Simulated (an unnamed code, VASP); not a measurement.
# W23S48: VASP beside the unnamed code

```xyz
71
Lattice="6.3755 7.3618 -7.4744 6.3755 -7.3618 7.4744 -6.3755 -9.2022 -7.4744" Properties=species:S:1:pos:R:3 pbc="T T T"
W     6.4195   -3.6498   -7.4586
W    -1.5807   -6.5014   -7.4596
W     3.1437  -11.0115    0.0159
W     1.5939   -6.4476   -7.4593
W     1.5939   -8.2505    0.0158
W    -0.0127   -3.6962   -7.4583
W     6.3765    1.8566   -7.4592
W     4.7684   -6.5014   -7.4596
W     4.7939   -8.2642    0.0156
W     3.2004   -3.6962   -7.4583
W     3.1868   -5.5052    0.0153
W     1.5939   -0.9324   -7.4583
W     1.5939   -2.7378    0.0151
W    -0.0494   -1.8130  -14.9335
W     6.3819   -5.5243    0.0154
W     4.7694   -0.9024   -7.4588
W     4.7905   -2.7792    0.0150
W     3.1814    1.8375   -7.4590
W    -3.1384   -9.1748   -7.4591
W     7.9694   -2.7721    0.0147
W     0.0172   -9.2189   -7.4593
W     4.7727    4.5826   -7.4595
W     3.1706   -9.2189   -7.4593
S     1.5939    0.9088   -5.8868
S     6.3829   -3.6902    1.5891
S     4.7792    0.9362   -5.8881
S     9.5559   -3.6902    1.5891
S     1.5939   -6.4177    1.5882
S     1.5939  -10.1399   -5.8806
S     6.3797    3.6961   -5.8866
S     0.0256   -7.3821   -5.8829
S     4.7840   -6.4256    1.5864
S     4.7573  -10.1475   -5.8922
S     3.1835   -3.6657    1.5878
S     3.1622   -7.3821   -5.8829
S    -4.7816  -10.0749   -5.9088
S     1.5939   -4.6081   -5.8896
S    -0.0030   -1.8511   -5.8886
S     6.3028   -7.3999   -5.8804
S    -1.5695  -10.1475   -5.8922
S     4.8193   -4.6231   -5.9080
S    -3.1150   -7.3999   -5.8804
S     3.1907   -1.8511   -5.8886
S     1.5939  -11.8848    1.5860
S     6.3670   -1.7998   -5.8950
S    -1.6315   -4.6231   -5.9080
S     3.1963   -9.1616    1.5794
S     1.5939    0.9079   -9.0313
S     6.3827   -3.6910   -1.5597
S     4.7794    0.9359   -9.0307
S     9.5560   -3.6910   -1.5597
S     1.5939   -6.4182   -1.5579
S     7.9694   -0.9371   -1.5638
S     0.0043   -3.6660   -1.5585
S     0.0256   -7.3824   -9.0361
S     4.7839   -6.4259   -1.5562
S    11.1333   -0.9446   -1.5525
S     3.1835   -3.6660   -1.5585
S     3.1621   -7.3824   -9.0361
S     1.5939   -0.8722   -1.5359
S     1.5939   -4.6071   -9.0282
S    -0.0027   -1.8511   -9.0287
S    -0.0745  -14.7615   -1.5644
S     4.8054   -0.9446   -1.5525
S     4.8186   -4.6224   -9.0100
S    -3.1132   -7.3997   -9.0388
S     3.1904   -1.8511   -9.0287
S     1.5939  -11.8820   -1.5562
S    -0.0082   -9.1615   -1.5485
S    -1.6309   -4.6224   -9.0100
S     3.1960   -9.1615   -1.5485
```

Change from the starting cell: W vacancy (site a), charge +0, atoms relaxed at the host's cell, started again with a moment of 2 muB.

Alike in both runs: functional PBE; k mesh 1 × 1 × 1; occupations gaussian, width 0.01 eV; collinear spin.

The unnamed code relaxed the structure, and its values are those at the end. VASP's run is a single point on that final structure, the one shown.

|  | VASP | unnamed code |
| --- | --- | --- |
| version | VASP 6.6.1 | unnamed code |
| potentials or method | VASP PAW PBE potentials, release 64 (W_sv, S) | scalar-relativistic, plane waves, PAW |
| plane-wave cutoff (eV) | 520 | 420 |
| valence electrons in the cell | 610 | 610 |

The unnamed code gave:

* gap on the k mesh at the Fermi level (eV): 0.40
* least direct gap on the mesh (eV): 0.40
* rms of the force components (eV/Å): 0.004
* net moment per atom (μB): 0.00

Question: What did VASP give for the same quantities?

Answer: gap on the k mesh at the Fermi level (eV): 0.41; least direct gap on the mesh (eV): 0.41; rms of the force components (eV/Å): 0.004; net moment per atom (μB): 0.00.

The functional is the same, so the differences come from potentials, cutoffs and numerics. The unnamed code's warnings: seeded moment not kept.

Spin-orbit coupling is off throughout.

Time and hardware:

- unnamed code: 99 s of wall time on 4 threads of an Arm Neoverse V1, started by `dft run input.yaml --threads 4 --pin off --max-ram 10240MiB --backend cpu --events-out ev --progress --plain --runs-dir out`.

Each run was timed once on a shared host, so it is rough. The unnamed code's time covers its whole relaxation, of 2 steps. The unnamed code was a development build. These times show the scale of the cost.
